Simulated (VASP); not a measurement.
# TaF3 (Pm-3m) in VASP: single point with PBE

Aim: the single point of TaF3 with PBE.

All numbers are computed with VASP 6.6.1; they aren't measurements. Logs are shortened: lines on timing, memory, paths and dates and some standing lists are left out, and cuts for length are marked.

**1. The cell of the first run**

The structure is cubic, space group Pm-3m (No. 221). The conventional cell has a = 3.901 Å, b = 3.901 Å, c = 3.901 Å, α = 90.00°, β = 90.00°, γ = 90.00°. Within 2.6 Å of Ta (site symmetry m-3m) lie 6 F at 1.95 Å. F (site symmetry 4/mmm) has 2 Ta at 1.95 Å within 2.6 Å.

**2. Single point, PBE**

INCAR

```
ALGO = Normal
EDIFF = 1E-6
ENCUT = 600
GGA = PE
GGA_COMPAT = False
ISIF = 2
ISMEAR = 0
LASPH = True
LCHARG = False
LREAL = False
LWAVE = False
NBANDS = 24
NELM = 120
PREC = Accurate
SIGMA = 0.1
```

KPOINTS

```
k-points
0
Gamma
  6 6 6
```

POSCAR

```
TaF3
1.0
    3.9012000000      0.0000000000      0.0000000000
    0.0000000000      3.9012000000      0.0000000000
    0.0000000000      0.0000000000      3.9012000000
Ta F
1 3
Direct
    0.0000000000      0.0000000000      0.0000000000
    0.5000000000      0.0000000000      0.0000000000
    0.0000000000      0.5000000000      0.0000000000
    0.0000000000      0.0000000000      0.5000000000
```

Potentials or basis: VASP PAW PBE potentials, release 64 (Ta_pv, F).

The run is started by

```sh
$ cat potpaw_PBE.64/Ta_pv/POTCAR potpaw_PBE.64/F/POTCAR > POTCAR
$ mpirun -np 1 vasp_std > vasp.out
```

OUTCAR:

```text
EDIFF = 1E-6
   ENCUT = 600
   GGA = PE
   ISIF = 2
   ISMEAR = 0
   LASPH = True
   LREAL = False
   NELM = 120
   PREC = Accurate

 ion  position               nearest neighbor table
   1  0.000  0.000  0.000-   2 1.95   3 1.95   4 1.95   4 1.95   3 1.95   2 1.95
   2  0.500  0.000  0.000-   1 1.95   1 1.95
   3  0.000  0.500  0.000-   1 1.95   1 1.95
   4  0.000  0.000  0.500-   1 1.95   1 1.95

  LATTYP: Found a simple cubic cell.
 ALAT       =     3.9012000000

  Lattice vectors:

 A1 = (   3.9012000000,   0.0000000000,   0.0000000000)
 A2 = (   0.0000000000,   3.9012000000,   0.0000000000)
 A3 = (   0.0000000000,   0.0000000000,   3.9012000000)

Analysis of symmetry for initial positions (statically):
=====================================================================
 Subroutine PRICEL returns:
 Original cell was already a primitive cell.

 Routine SETGRP: Setting up the symmetry group for a
 simple cubic supercell.

 Subroutine GETGRP returns: Found 48 space group operations
 (whereof 48 operations were pure point group operations)
 out of a pool of 48 trial point group operations.

The static configuration has the point symmetry O_h .

Analysis of symmetry for dynamics (positions and initial velocities):
=====================================================================
 Subroutine PRICEL returns:
 Original cell was already a primitive cell.

 Routine SETGRP: Setting up the symmetry group for a
 simple cubic supercell.

 Subroutine GETGRP returns: Found 48 space group operations
 (whereof 48 operations were pure point group operations)
 out of a pool of 48 trial point group operations.

The dynamic configuration has the point symmetry O_h .

 Subroutine INISYM returns: Found 48 space group operations
 (whereof 48 operations are pure point group operations),
 and found     1 'primitive' translations

----------------------------------------------------------------------------------------

                                     Primitive cell

  volume of cell :      59.3738

  direct lattice vectors                    reciprocal lattice vectors
     3.901200000  0.000000000  0.000000000     0.256331385  0.000000000  0.000000000
     0.000000000  3.901200000  0.000000000     0.000000000  0.256331385  0.000000000
     0.000000000  0.000000000  3.901200000     0.000000000  0.000000000  0.256331385

  length of vectors
     3.901200000  3.901200000  3.901200000     0.256331385  0.256331385  0.256331385

  position of ions in fractional coordinates (direct lattice)
     0.000000000  0.000000000  0.000000000
     0.500000000  0.000000000  0.000000000
     0.000000000  0.500000000  0.000000000
     0.000000000  0.000000000  0.500000000

  ion indices of the primitive-cell ions
   primitive index   ion index
                 1           1
                 2           2
                 3           3
                 4           4

----------------------------------------------------------------------------------------

 KPOINTS: k-points

Automatic generation of k-mesh.
 Grid dimensions read from file:
 generate k-points for:    6    6    6

 Generating k-lattice:

  Cartesian coordinates                     Fractional coordinates (reciprocal lattice)
     0.042721898  0.000000000  0.000000000     0.166666667  0.000000000  0.000000000
     0.000000000  0.042721898  0.000000000     0.000000000  0.166666667  0.000000000
     0.000000000  0.000000000  0.042721898     0.000000000  0.000000000  0.166666667

  Length of vectors
     0.042721898  0.042721898  0.042721898

  Shift w.r.t. Gamma in fractional coordinates (k-lattice)
     0.000000000  0.000000000  0.000000000

 Subroutine IBZKPT returns following result:
 ===========================================

 Found     20 irreducible k-points:

 Following reciprocal coordinates:
            Coordinates               Weight
  0.000000  0.000000  0.000000      1.000000
  0.166667  0.000000  0.000000      6.000000
  0.333333  0.000000  0.000000      6.000000
  0.500000  0.000000  0.000000      3.000000
  0.166667  0.166667  0.000000     12.000000
  0.333333  0.166667  0.000000     24.000000
[... 12 lines left out ...]
  0.500000  0.500000  0.333333      6.000000
  0.500000  0.500000  0.500000      1.000000
   k-points           NKPTS =     20   k-points in BZ     NKDIM =     20   number of bands    NBANDS=     24
   number of dos      NEDOS =    301   number of ions     NIONS =      4
   total plane-waves  NPLWV =  32768
   dimension x,y,z NGX =    32 NGY =   32 NGZ =   32
   dimension x,y,z NGXF=    64 NGYF=   64 NGZF=   64
   ions per type =               1   3
   NGX,Y,Z   is equivalent  to a cutoff of  13.64, 13.64, 13.64 a.u.
   NGXF,Y,Z  is equivalent  to a cutoff of  27.27, 27.27, 27.27 a.u.
 SYSTEM =  unknown system
   PREC   = accura    normal or accurate (medium, high low for compatibility)
   ISTART =      0    job   : 0-new  1-cont  2-samecut
   ICHARG =      2    charge: 1-file 2-atom 10-const
   ISPIN  =      1    spin polarized calculation?
   LNONCOLLINEAR =      F non collinear calculations
   LSORBIT =      F    spin-orbit coupling
   LASPH  =      T    aspherical Exc in radial PAW
   ENCUT  =  600.0 eV  44.10 Ry    6.64 a.u.   7.79  7.79  7.79*2*pi/ulx,y,z
   NELM   =    120;   NELMIN=  2; NELMDL= -5     # of ELM steps
   EDIFF  = 0.1E-05   stopping-criterion for ELM
   LREAL  =      F    real-space projection
   EDIFFG = 0.1E-04   stopping-criterion for IOM
   NSW    =      0    number of steps for IOM
   IBRION =     -1    ionic relax: 0-MD 1-quasi-New 2-CG
   NFREE  =      0    steps in history (QN), initial steepest desc. (CG)
   ISIF   =      2    stress and relaxation
   ISYM   =      2    0-nonsym 1-usesym 2-fastsym
   POTIM  = 0.5000    time-step for ionic-motion
   TEBEG  =    0.0;   TEEND  =   0.0 temperature during run
   PSTRESS=    0.0 pullay stress
   NELECT =      32.0000    total number of electrons
   NUPDOWN=      -1.0000    fix difference up-down
   EMIN   =  10.00;   EMAX   =-10.00  energy-range for DOS
   EFERMI =   0.00;   METHOD = LEGACY
   ISMEAR =     0;   SIGMA  =   0.10  broadening in eV -4-tet -1-fermi 0-gaus
   EFERMI_NEDOS =   21; number of points for ismear=-14 and -15
   IALGO  =     38    algorithm
   IMIX   =      4    mixing-type and parameters
     AMIX     =   0.40;   BMIX     =  1.00
     AMIX_MAG =   1.60;   BMIX_MAG =  1.00
  volume/ion in A,a.u.               =      14.84       100.17
  Fermi-wavevector in a.u.,A,eV,Ry     =   1.332273  2.517631 24.149685  1.774952
  Thomas-Fermi vector in A             =   2.461221
   LORBIT       =      0    0 simple, 1 ext, 2 COOP (PROOUT), +10 PAW based schemes
   GGA     = PE    functional components
   LHFCALC =     F    Hartree Fock is set to
   AEXX    =    0.0000 exact exchange contribution
   IVDW    =     0    specifies the selected vdW correction
   LEPSILON=     F    determine dielectric tensor
   LRPA    =     F    only Hartree local field effects (RPA)
 non-spin polarized calculation
 Gauss-broadening in eV      SIGMA  =   0.10
  energy-cutoff  :      600.00
  volume of cell :       59.37
 maximum number of plane-waves:      2008
 NGX is ok and might be reduce to    32

 number of electron      31.9999957 magnetization

 Free energy of the ion-electron system (eV)
  ---------------------------------------------------
  ext. energy  EPLUGINS =         0.00000000
  ---------------------------------------------------
  free energy    TOTEN  =       -26.03387813 eV

  energy without entropy =      -26.01804320  energy(sigma->0) =      -26.02596067

 E-fermi :   4.9947     XC(G=0):  -9.0483

 val. band max:        4.9674269134   @ k =   0.3333   0.3333   0.0000
 cond. band min:       5.0048948698   @ k =   0.3333   0.3333   0.0000
 fundamental gap:      0.0374679564
 Fermi energy:         4.9946798544

 k-point     1 :       0.0000    0.0000    0.0000
  band No.  band energies     occupation
      1     -32.1183      2.00000
      2     -32.1183      2.00000
      3     -32.1183      2.00000
      4     -24.1402      2.00000
      5     -23.8126      2.00000
      6     -23.8126      2.00000
[... 16 lines left out ...]
     23      13.5975      0.00000
     24      13.9179      0.00000

 k-point     2 :       0.1667    0.0000    0.0000
  band No.  band energies     occupation
      1     -32.2187      2.00000
      2     -32.1169      2.00000
      3     -32.1169      2.00000
      4     -24.0698      2.00000
      5     -23.8110      2.00000
      6     -23.5821      2.00000
[... 16 lines left out ...]
     23      13.8301      0.00000
     24      14.0389      0.00000

 k-point     3 :       0.3333    0.0000    0.0000
  band No.  band energies     occupation
      1     -32.4063      2.00000
      2     -32.1139      2.00000
      3     -32.1139      2.00000
      4     -24.0309      2.00000
      5     -23.8077      2.00000
      6     -22.9999      2.00000
[... 16 lines left out ...]
     23      14.3544      0.00000
     24      14.7935      0.00000

 k-point     4 :       0.5000    0.0000    0.0000
  band No.  band energies     occupation
      1     -32.4945      2.00000
      2     -32.1124      2.00000
      3     -32.1124      2.00000
      4     -24.0227      2.00000
      5     -23.8061      2.00000
      6     -22.6841      2.00000
[... 16 lines left out ...]
     23      14.6559      0.00000
     24      15.4380      0.00000

 k-point     5 :       0.1667    0.1667    0.0000
  band No.  band energies     occupation
      1     -32.2179      2.00000
      2     -32.2164      2.00000
      3     -32.1154      2.00000
      4     -23.9834      2.00000
      5     -23.6396      2.00000
      6     -23.5375      2.00000
[... 16 lines left out ...]
     23      12.1158      0.00000
     24      14.1459      0.00000

 k-point     6 :       0.3333    0.1667    0.0000
  band No.  band energies     occupation
      1     -32.4047      2.00000
      2     -32.2140      2.00000
      3     -32.1124      2.00000
      4     -23.9471      2.00000
      5     -23.5915      2.00000
      6     -22.9978      2.00000
[... 16 lines left out ...]
     23      12.8210      0.00000
     24      14.6388      0.00000
[... 271 lines left out ...]
 k-point    17 :       0.3333    0.3333    0.3333
  band No.  band energies     occupation
      1     -32.3978      2.00000
      2     -32.3958      2.00000
      3     -32.3958      2.00000
      4     -23.0550      2.00000
      5     -22.9669      2.00000
      6     -22.9669      2.00000
[... 16 lines left out ...]
     23      12.1034      0.00000
     24      12.1034      0.00000

 k-point    18 :       0.5000    0.3333    0.3333
  band No.  band energies     occupation
      1     -32.4844      2.00000
      2     -32.3955      2.00000
      3     -32.3942      2.00000
      4     -23.0240      2.00000
      5     -22.9654      2.00000
      6     -22.6747      2.00000
[... 16 lines left out ...]
     23      12.1268      0.00000
     24      13.3710      0.00000

 k-point    19 :       0.5000    0.5000    0.3333
  band No.  band energies     occupation
      1     -32.4827      2.00000
      2     -32.4827      2.00000
      3     -32.3932      2.00000
      4     -22.9931      2.00000
      5     -22.6731      2.00000
      6     -22.6731      2.00000
[... 16 lines left out ...]
     23      12.4310      0.00000
     24      12.8125      0.00000

 k-point    20 :       0.5000    0.5000    0.5000
  band No.  band energies     occupation
      1     -32.4811      2.00000
      2     -32.4811      2.00000
      3     -32.4811      2.00000
      4     -22.6715      2.00000
      5     -22.6715      2.00000
      6     -22.6715      2.00000
[... 16 lines left out ...]
     23      12.6485      0.00000
     24      12.6485      0.00000

------------------------ aborting loop because EDIFF is reached ----------------------------------------

  FORCE on cell =-STRESS in cart. coord.  units (eV):
  Direction    XX          YY          ZZ          XY          YZ          ZX
  --------------------------------------------------------------------------------------
  -------------------------------------------------------------------------------------
  Total        9.5555588      9.5555588      9.5555588     -0.0000000     -0.0000000     -0.0000000
  in kB      257.8529028    257.8529028    257.8529028     -0.0000000     -0.0000000     -0.0000000
  external PRESSURE =     257.8529028 kB  Pullay stress =       0.0000000 kB

 VOLUME and BASIS-vectors are now :
 -----------------------------------------------------------------------------
  energy-cutoff  :      600.00
  volume of cell :       59.37
      direct lattice vectors                 reciprocal lattice vectors
     3.901200000  0.000000000  0.000000000     0.256331385  0.000000000  0.000000000
     0.000000000  3.901200000  0.000000000     0.000000000  0.256331385  0.000000000
     0.000000000  0.000000000  3.901200000     0.000000000  0.000000000  0.256331385

 POSITION                                       TOTAL-FORCE (eV/Angst)
 -----------------------------------------------------------------------------------
      0.00000      0.00000      0.00000         0.000000      0.000000      0.000000
      1.95060      0.00000      0.00000         0.000000      0.000000      0.000000
      0.00000      1.95060      0.00000         0.000000      0.000000      0.000000
      0.00000      0.00000      1.95060         0.000000      0.000000      0.000000
 -----------------------------------------------------------------------------------
    total drift:                                0.000000      0.000000     -0.000000

  FREE ENERGIE OF THE ION-ELECTRON SYSTEM (eV)
  ---------------------------------------------------
  free  energy   TOTEN  =       -26.0338781307 eV

  energy  without entropy=      -26.0180432011  energy(sigma->0) =      -26.02596067
```

It took 18 s on 1 thread of Intel Xeon (Emerald Rapids), shared host; peak memory 0.19 GiB.

Results:

* Free energy: -26.0339 eV
* Pressure: 25.8 GPa
* Band gap on the k mesh: zero (bands 16 and 17 overlap by 3.02 eV)

Caveat: the cell stands under pressure; spin-orbit coupling is left out, which moves the levels of the heavy elements.

The gap in the log of VASP goes by the Fermi energy; the results here count the filled bands.